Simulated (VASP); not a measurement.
A run of VASP 6.6.1 is set up as follows.

Contents of INCAR:

```
PREC = Accurate ; ENCUT = 500
EDIFF = 1E-7 ; ISMEAR = -1
SIGMA = 0.5 ; LREAL = F
LASPH = T ; NELM = 120
ALGO = Normal ; ISIF = 3
LWAVE = F ; LCHARG = F
GGA = PE ; IBRION = 2
NSW = 80 ; EDIFFG = -0.005
GGA_COMPAT = F ; NELMIN = 4
```

File KPOINTS:

```
Automatic mesh
0
Gamma
  17 17 17
```

File POSCAR:

```
Ir
1.0
    0.0000000000      1.9269647000      1.9269647000
    1.9269647000      0.0000000000      1.9269647000
    1.9269647000      1.9269647000      0.0000000000
Ir
1
Direct
    0.0000000000      0.0000000000      0.0000000000
```

Potentials or basis: VASP PAW PBE potentials, release 64 (Ir).

Launch:

```console
$ cat potpaw_PBE.64/Ir/POTCAR > POTCAR
$ mpirun -np 1 vasp_std > vasp.out
```

Problem. What does it give for the relaxed volume?

Solution. 14.87 Å³/atom.

Problem. Estimate the band gap on the k mesh.

Solution. Zero (an odd number of electrons rules out a gap without spin polarisation).

Problem. What does it give for the space group after relaxing (to 0.1 Å)?

Solution. Fm-3m (No. 225).

Problem. Predict the relaxed cell.

Solution. a = 2.760 Å, b = 2.760 Å, c = 2.760 Å, α = 60.00°, β = 60.00°, γ = 60.00°.

The path:
```csv
step,energy change (eV),largest force (eV/Å),pressure (GPa),volume (Å³)
1,0.0000,0.0000,12.88,14.31
2,0.1677,0.0000,-26.93,16.83
3,-0.0213,0.0000,-0.62,14.90
4,-0.0214,0.0000,-0.05,14.87
```

Caveat: so wide a smearing shifts energies and pressures; spin-orbit coupling is left out, which moves the levels of the heavy elements.

The PBE cell relaxation behind this needed 51 s of wall time on one MPI rank of Intel Xeon 8481C. The host was shared, so the time is rough.
